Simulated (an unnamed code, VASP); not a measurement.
# One calculation of Sn, two programs

The input INCAR:

```
SYSTEM = Sn
ALGO = Fast
EDIFF = 1E-6
ENCUT = 520
ISIF = 2
ISMEAR = 0
KPAR = 4
LASPH = .TRUE.
LCHARG = .FALSE.
LREAL = .FALSE.
LWAVE = .FALSE.
NBANDS = 36
NELM = 80
PREC = Accurate
SIGMA = 0.15
```

File KPOINTS:

```
k-points
0
G
  16 16 4
  0 0 0
```

Contents of POSCAR:

```
Sn
1.0
   -1.7265390000      1.7755470000     -2.3383420000
   -1.7265390000     -1.7755470000      2.3383420000
   -0.2877565000     10.3573575000      5.0664076667
Sn
4
Direct
    0.0000000000     -0.1458333333      0.8750000000
    0.2500000000      0.7291666667      0.1250000000
    0.5000000000      0.4375000000      0.3750000000
    0.7500000000      0.1458333333      0.6250000000
```

Input for the unnamed code:

```yaml
crystal:
  lattice:
    - [-1.726539, 1.775547, -2.338342]
    - [-1.726539, -1.775547, 2.338342]
    - [-0.2877565, 10.3573575, 5.0664076667]
  atoms:
    - { symbol: Sn, position: [0.0, -0.1458333333, 0.875] }
    - { symbol: Sn, position: [0.25, 0.7291666667, 0.125] }
    - { symbol: Sn, position: [0.5, 0.4375, 0.375] }
    - { symbol: Sn, position: [0.75, 0.1458333333, 0.625] }
basis:
  ecutwfc: 420
kpoints:
  mp_grid: { grid: [16, 16, 4] }
hamiltonian:
  xc: lda
scf:
  occupations: { method: gaussian, width: 0.15 }
output:
  forces: true
  stress: true
  eigenvalues: true
```

Alike in both runs: task single point; functional LDA; k mesh 16 × 16 × 4; occupations gaussian, width 0.15 eV; no spin polarisation.

|  | VASP | unnamed code |
| --- | --- | --- |
| version | VASP 6.6.1 | unnamed code |
| potentials or method | VASP PAW LDA potentials, release 64 (Sn_d) | scalar-relativistic, plane waves, PAW |
| plane-wave cutoff (eV) | 520 | 420 |
| valence electrons in the cell | 56 | 56 |

The unnamed code gave:

| Quantity | Value |
| --- | --- |
| gap on the k mesh at the Fermi level (eV) | none |
| pressure (GPa) | -4.8 |
| traceless stress, the component that is largest in VASP (GPa) | -0.20 |
| rms of the force components (eV/Å) | 0.015 |

**Question.** Which values does VASP return?

**Answer.** gap on the k mesh at the Fermi level (eV): none; pressure (GPa): -4.8; traceless stress, the component that is largest in VASP (GPa): -0.19; rms of the force components (eV/Å): 0.015.

LDA's correlation is that of Perdew and Zunger in VASP and of Perdew and Wang (1992) in the unnamed code. Atom by atom the forces differ by 0.000 eV/Å (rms over components). A gap of «none» marks a metal or a gap that the smearing closes.

Cost of the runs:

|  | unnamed code | VASP |
| --- | --- | --- |
| wall time | 47 s | not given |
| run on | 2 threads | 4 cores (one MPI rank each) |
| processor | Intel Xeon at 2.7 GHz | virtual AMD Turin |
| launch command | `dft run input.yaml --threads 2 --pin off --max-ram 5120MiB --backend cpu --events-out ev --progress --plain --runs-dir out` | `mpirun -np 4 vasp_std > vasp.out` |

Each run was timed once on a host shared with other jobs, which can slow it. A time includes anything else that the run computed. The unnamed code was a development build. These times show the scale of the cost.
